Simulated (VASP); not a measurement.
# Ag (Fm-3m) in VASP: single point with PBEsol

Aim: the single point of Ag with PBEsol.

Program: VASP 6.6.1. These are calculated values, not measurements. Logs are shortened: lines on timing, memory, paths and dates and some standing lists are left out, and cuts for length are marked.

**1. The cell of the first run**

Symmetry: Fm-3m, No. 225, cubic system. Conventional cell: a = 4.053 Å, b = 4.053 Å, c = 4.053 Å, α = 90.00°, β = 90.00°, γ = 90.00°. Ag (site symmetry m-3m) has 12 Ag at 2.87 Å within 3.8 Å.

**2. Single point, PBEsol**

The input, INCAR:

```
SYSTEM = Ag
PREC = Accurate ; ENCUT = 500
EDIFF = 1E-6 ; ISMEAR = 0
SIGMA = 0.1 ; LREAL = .False.
LASPH = .True. ; NELM = 120
ALGO = Normal ; ISIF = 2
LWAVE = .False. ; LCHARG = .False.
GGA = PS ; NBANDS = 12
GGA_COMPAT = .False.
```

The input, KPOINTS:

```
regular mesh
0
Gamma
  14 14 14
  0 0 0
```

The input, POSCAR:

```
Ag
1.0
    0.0000000000      2.0266544702      2.0266544702
    2.0266544702      0.0000000000      2.0266544702
    2.0266544702      2.0266544702      0.0000000000
Ag
1
Direct
    0.0000000000      0.0000000000      0.0000000000
```

Potentials or basis: VASP PAW PBE potentials, release 64 (Ag).

Launch:

```bash
$ cat potpaw_PBE.64/Ag/POTCAR > POTCAR
$ mpirun -np 1 vasp_std > vasp.out
```

OUTCAR:

```text
SYSTEM = Ag
   PREC = Accurate
   ENCUT = 500
   EDIFF = 1E-6
   ISMEAR = 0
   LREAL = .False.
   LASPH = .True.
   NELM = 120
   ISIF = 2
   GGA = PS

 ion  position               nearest neighbor table
   1  0.000  0.000  0.000-

  LATTYP: Found a face centered cubic cell.
 ALAT       =     4.0533089404

  Lattice vectors:

 A1 = (   0.0000000000,   2.0266544702,   2.0266544702)
 A2 = (   2.0266544702,   0.0000000000,   2.0266544702)
 A3 = (   2.0266544702,   2.0266544702,   0.0000000000)

Analysis of symmetry for initial positions (statically):
=====================================================================
 Subroutine PRICEL returns:
 Original cell was already a primitive cell.

 Routine SETGRP: Setting up the symmetry group for a
 face centered cubic supercell.

 Subroutine GETGRP returns: Found 48 space group operations
 (whereof 48 operations were pure point group operations)
 out of a pool of 48 trial point group operations.

The static configuration has the point symmetry O_h .

Analysis of symmetry for dynamics (positions and initial velocities):
=====================================================================
 Subroutine PRICEL returns:
 Original cell was already a primitive cell.

 Routine SETGRP: Setting up the symmetry group for a
 face centered cubic supercell.

 Subroutine GETGRP returns: Found 48 space group operations
 (whereof 48 operations were pure point group operations)
 out of a pool of 48 trial point group operations.

The dynamic configuration has the point symmetry O_h .

 Subroutine INISYM returns: Found 48 space group operations
 (whereof 48 operations are pure point group operations),
 and found     1 'primitive' translations

----------------------------------------------------------------------------------------

                                     Primitive cell

  volume of cell :      16.6483

  direct lattice vectors                    reciprocal lattice vectors
     0.000000000  2.026654470  2.026654470    -0.246712011  0.246712011  0.246712011
     2.026654470  0.000000000  2.026654470     0.246712011 -0.246712011  0.246712011
     2.026654470  2.026654470  0.000000000     0.246712011  0.246712011 -0.246712011

  length of vectors
     2.866122238  2.866122238  2.866122238     0.427317738  0.427317738  0.427317738

  position of ions in fractional coordinates (direct lattice)
     0.000000000  0.000000000  0.000000000

  ion indices of the primitive-cell ions
   primitive index   ion index
                 1           1

----------------------------------------------------------------------------------------

 KPOINTS: regular mesh

Automatic generation of k-mesh.
 Grid dimensions read from file:
 generate k-points for:   14   14   14

 Generating k-lattice:

  Cartesian coordinates                     Fractional coordinates (reciprocal lattice)
    -0.017622287  0.017622287  0.017622287     0.071428571  0.000000000  0.000000000
     0.017622287 -0.017622287  0.017622287     0.000000000  0.071428571  0.000000000
     0.017622287  0.017622287 -0.017622287     0.000000000  0.000000000  0.071428571

  Length of vectors
     0.030522696  0.030522696  0.030522696

  Shift w.r.t. Gamma in fractional coordinates (k-lattice)
     0.000000000  0.000000000  0.000000000

 Subroutine IBZKPT returns following result:
 ===========================================

 Found    104 irreducible k-points:

 Following reciprocal coordinates:
            Coordinates               Weight
  0.000000  0.000000  0.000000      1.000000
  0.071429  0.000000  0.000000      8.000000
  0.142857  0.000000  0.000000      8.000000
  0.214286  0.000000  0.000000      8.000000
  0.285714  0.000000  0.000000      8.000000
  0.357143  0.000000  0.000000      8.000000
[... 16 lines left out ...]
  0.214286  0.142857  0.000000     24.000000
  0.285714  0.142857  0.000000     24.000000
 [... further k-points ...]
   k-points           NKPTS =    104   k-points in BZ     NKDIM =    104   number of bands    NBANDS=     12
   number of dos      NEDOS =    301   number of ions     NIONS =      1
   total plane-waves  NPLWV =  13824
   dimension x,y,z NGX =    24 NGY =   24 NGZ =   24
   dimension x,y,z NGXF=    48 NGYF=   48 NGZF=   48
   ions per type =               1
   NGX,Y,Z   is equivalent  to a cutoff of  13.92, 13.92, 13.92 a.u.
   NGXF,Y,Z  is equivalent  to a cutoff of  27.84, 27.84, 27.84 a.u.
 SYSTEM =  Ag
   PREC   = accura    normal or accurate (medium, high low for compatibility)
   ISTART =      0    job   : 0-new  1-cont  2-samecut
   ICHARG =      2    charge: 1-file 2-atom 10-const
   ISPIN  =      1    spin polarized calculation?
   LNONCOLLINEAR =      F non collinear calculations
   LSORBIT =      F    spin-orbit coupling
   LASPH  =      T    aspherical Exc in radial PAW
   ENCUT  =  500.0 eV  36.75 Ry    6.06 a.u.   5.23  5.23  5.23*2*pi/ulx,y,z
   NELM   =    120;   NELMIN=  2; NELMDL= -5     # of ELM steps
   EDIFF  = 0.1E-05   stopping-criterion for ELM
   LREAL  =      F    real-space projection
   EDIFFG = 0.1E-04   stopping-criterion for IOM
   NSW    =      0    number of steps for IOM
   IBRION =     -1    ionic relax: 0-MD 1-quasi-New 2-CG
   NFREE  =      0    steps in history (QN), initial steepest desc. (CG)
   ISIF   =      2    stress and relaxation
   ISYM   =      2    0-nonsym 1-usesym 2-fastsym
   POTIM  = 0.5000    time-step for ionic-motion
   TEBEG  =    0.0;   TEEND  =   0.0 temperature during run
   PSTRESS=    0.0 pullay stress
   NELECT =      11.0000    total number of electrons
   NUPDOWN=      -1.0000    fix difference up-down
   EMIN   =  10.00;   EMAX   =-10.00  energy-range for DOS
   EFERMI =   0.00;   METHOD = LEGACY
   ISMEAR =     0;   SIGMA  =   0.10  broadening in eV -4-tet -1-fermi 0-gaus
   EFERMI_NEDOS =   21; number of points for ismear=-14 and -15
   IALGO  =     38    algorithm
   IMIX   =      4    mixing-type and parameters
     AMIX     =   0.40;   BMIX     =  1.00
     AMIX_MAG =   1.60;   BMIX_MAG =  1.00
  volume/ion in A,a.u.               =      16.65       112.35
  Fermi-wavevector in a.u.,A,eV,Ry     =   1.425879  2.694521 27.662427  2.033131
  Thomas-Fermi vector in A             =   2.546216
   LORBIT       =      0    0 simple, 1 ext, 2 COOP (PROOUT), +10 PAW based schemes
   GGA     = PS    functional components
   LHFCALC =     F    Hartree Fock is set to
   AEXX    =    0.0000 exact exchange contribution
   IVDW    =     0    specifies the selected vdW correction
   LEPSILON=     F    determine dielectric tensor
   LRPA    =     F    only Hartree local field effects (RPA)
 non-spin polarized calculation
 Gauss-broadening in eV      SIGMA  =   0.10
  energy-cutoff  :      500.00
  volume of cell :       16.65
 maximum number of plane-waves:       444
 NGX is ok and might be reduce to    24

 number of electron      11.0000001 magnetization

 Free energy of the ion-electron system (eV)
  ---------------------------------------------------
  ext. energy  EPLUGINS =         0.00000000
  ---------------------------------------------------
  free energy    TOTEN  =        -3.30950551 eV

  energy without entropy =       -3.30852609  energy(sigma->0) =       -3.30901580

 E-fermi :   8.4701     XC(G=0): -12.5557

 val. band max:        8.3775777256   @ k =   0.5000   0.0714   0.0000
 cond. band min:       8.5461581397   @ k =   0.5000   0.2143   0.0714
 fundamental gap:      0.1685804141
 Fermi energy:         8.4701367017

 k-point     1 :       0.0000    0.0000    0.0000
  band No.  band energies     occupation
      1       0.5583      2.00000
      2       3.7064      2.00000
      3       3.7064      2.00000
      4       3.7064      2.00000
      5       4.7984      2.00000
      6       4.7984      2.00000
      7      24.6021      0.00000
      8      28.3167      0.00000
      9      28.3167      0.00000
     10      28.3167      0.00000
     11      33.1973      0.00000
     12      34.4815      0.00000

 k-point     2 :       0.0714    0.0000    0.0000
  band No.  band energies     occupation
      1       0.7205      2.00000
      2       3.6677      2.00000
      3       3.7521      2.00000
      4       3.7521      2.00000
      5       4.7808      2.00000
      6       4.7808      2.00000
      7      24.6360      0.00000
      8      27.0506      0.00000
      9      28.3954      0.00000
     10      28.3954      0.00000
     11      33.1816      0.00000
     12      34.2577      0.00000

 k-point     3 :       0.1429    0.0000    0.0000
  band No.  band energies     occupation
      1       1.1753      2.00000
      2       3.5964      2.00000
      3       3.8575      2.00000
      4       3.8575      2.00000
      5       4.7603      2.00000
      6       4.7603      2.00000
      7      23.7787      0.00000
      8      25.6307      0.00000
      9      28.5648      0.00000
     10      28.5648      0.00000
     11      32.0109      0.00000
     12      33.5083      0.00000
[... 286 lines left out ...]
 k-point    23 :       0.2143    0.1429    0.0000
  band No.  band energies     occupation
      1       1.8609      2.00000
      2       3.2408      2.00000
      3       4.0988      2.00000
      4       4.1682      2.00000
      5       4.5615      2.00000
      6       5.0292      2.00000
      7      23.4785      0.00000
      8      25.3050      0.00000
      9      25.5453      0.00000
     10      27.1483      0.00000
     11      30.6581      0.00000
     12      34.1607      0.00000

 k-point    24 :       0.2857    0.1429    0.0000
  band No.  band energies     occupation
      1       2.3446      2.00000
      2       3.2530      2.00000
      3       3.9477      2.00000
      4       4.2233      2.00000
      5       5.0913      2.00000
      6       5.2009      2.00000
      7      20.7089      0.00000
      8      24.9034      0.00000
      9      24.9937      0.00000
     10      27.2255      0.00000
     11      30.6452      0.00000
     12      33.9649      0.00000

 [... further k-points ...]

------------------------ aborting loop because EDIFF is reached ----------------------------------------

  FORCE on cell =-STRESS in cart. coord.  units (eV):
  Direction    XX          YY          ZZ          XY          YZ          ZX
  --------------------------------------------------------------------------------------
  -------------------------------------------------------------------------------------
  Total       -0.0208867     -0.0208867     -0.0208867      0.0000000      0.0000000     -0.0000000
  in kB       -2.0100677     -2.0100677     -2.0100677      0.0000000      0.0000000     -0.0000000
  external PRESSURE =      -2.0100677 kB  Pullay stress =       0.0000000 kB

 VOLUME and BASIS-vectors are now :
 -----------------------------------------------------------------------------
  energy-cutoff  :      500.00
  volume of cell :       16.65
      direct lattice vectors                 reciprocal lattice vectors
     0.000000000  2.026654470  2.026654470    -0.246712011  0.246712011  0.246712011
     2.026654470  0.000000000  2.026654470     0.246712011 -0.246712011  0.246712011
     2.026654470  2.026654470  0.000000000     0.246712011  0.246712011 -0.246712011

 POSITION                                       TOTAL-FORCE (eV/Angst)
 -----------------------------------------------------------------------------------
      0.00000      0.00000      0.00000        -0.000000     -0.000000      0.000000
 -----------------------------------------------------------------------------------
    total drift:                               -0.000000      0.000000     -0.000000

  FREE ENERGIE OF THE ION-ELECTRON SYSTEM (eV)
  ---------------------------------------------------
  free  energy   TOTEN  =        -3.3095055073 eV

  energy  without entropy=       -3.3085260912  energy(sigma->0) =       -3.30901580
```

It took 11 s on 1 thread of Intel Xeon 8481C, shared host; peak memory 0.15 GiB.

Results:

| Quantity | Value |
| --- | --- |
| Free energy | -3.3095 eV |
| Pressure | -0.2 GPa |
| Band gap on the k mesh | zero (an odd number of electrons rules out a gap without spin polarisation) |

Caveat: the PAW data sets were made with another functional, which shifts forces and pressure a little.

The gap in the log of VASP goes by the Fermi energy; the results here count the filled bands.